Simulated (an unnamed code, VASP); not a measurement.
# BN: VASP beside the unnamed code

```
B N
1.0
     2.50884    0.00000    0.00000
    -1.25442    2.17272    0.00000
     0.00000    0.00000   17.50000
B N
1 1
Direct
  0.33333 0.66667 0.25714
  0.66667 0.33333 0.25714
```

Alike in both runs: task single point; functional PBE; dispersion D3(BJ); k mesh 12 × 12 × 1; occupations gaussian, width 0.05 eV; no spin polarisation.

|  | VASP | unnamed code |
| --- | --- | --- |
| version | VASP 6.6.1 | unnamed code |
| potentials or method | VASP PAW PBE potentials, release 64 (B, N), cutoff 520 eV | scalar-relativistic, plane waves, PAW |
| valence electrons in the cell | 8 | 8 |

```tsv
	VASP	unnamed code	unnamed code less VASP
gap on the k mesh at the Fermi level (eV)	4.67	4.68	+0.003
least direct gap on the mesh (eV)	4.67	4.68	+0.003
```

How long it took:

|  | VASP | unnamed code |
| --- | --- | --- |
| wall time | not given | 1.6 s |
| run on | 1 core | 1 thread |
| processor | Intel Xeon Platinum 8259CL (Skylake/Cascade Lake) | Intel Xeon Platinum 8488C (Sapphire Rapids) |
| launch command | `mpirun -np 1 vasp_std > vasp.out` | `dft run input.yaml --threads 1 --pin off --max-ram 3072MiB --backend cpu --events-out ev --progress --plain --runs-dir out` |

Each run was timed once on a host shared with other jobs, which can slow it. A run may also have computed things that aren't shown. The unnamed code was a development build.
